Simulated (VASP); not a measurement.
Input of a VASP 6.6.1 run:

Contents of INCAR:

```
ALGO = Normal ; EDIFF = 1E-7
EDIFFG = -0.08 ; ENCUT = 500
GGA = PE ; GGA_COMPAT = False
IBRION = 2 ; ISIF = 3
ISMEAR = 0 ; LASPH = True
LCHARG = False ; LREAL = False
LWAVE = False ; NELM = 120
NELMIN = 4 ; NSW = 36
PREC = Accurate ; SIGMA = 0.2
```

KPOINTS

```
k-points
0
Gamma
  5 5 5
```

File POSCAR:

```
SiSn2
1.0
    0.0000000000      3.1798875100      3.1798875100
    3.1798875100      0.0000000000      3.1798875100
    3.1798875100      3.1798875100      0.0000000000
Si Sn
1 2
Direct
    0.0000000000      0.0000000000      0.0000000000
    0.2500000000      0.2500000000      0.2500000000
    0.7500000000      0.7500000000      0.7500000000
```

Potentials or basis: VASP PAW PBE potentials, release 64 (Si, Sn_d).

The run is started by

```sh
$ cat potpaw_PBE.64/Si/POTCAR potpaw_PBE.64/Sn_d/POTCAR > POTCAR
$ mpirun -np 1 vasp_std > vasp.out
```

(1) Predict the relaxed volume.

(2) Estimate the space group after relaxing (to 0.1 Å).

Results:

(1) 26.89 Å³/atom.

(2) Fm-3m (No. 225).

Caveat: the volume moved by over 15 % at a fixed basis, so the end points are rough.

Timing: the PBE cell relaxation behind this (3 atoms in its input) took 40 s on one MPI rank of Intel Xeon 8481C. The host was shared with other jobs.
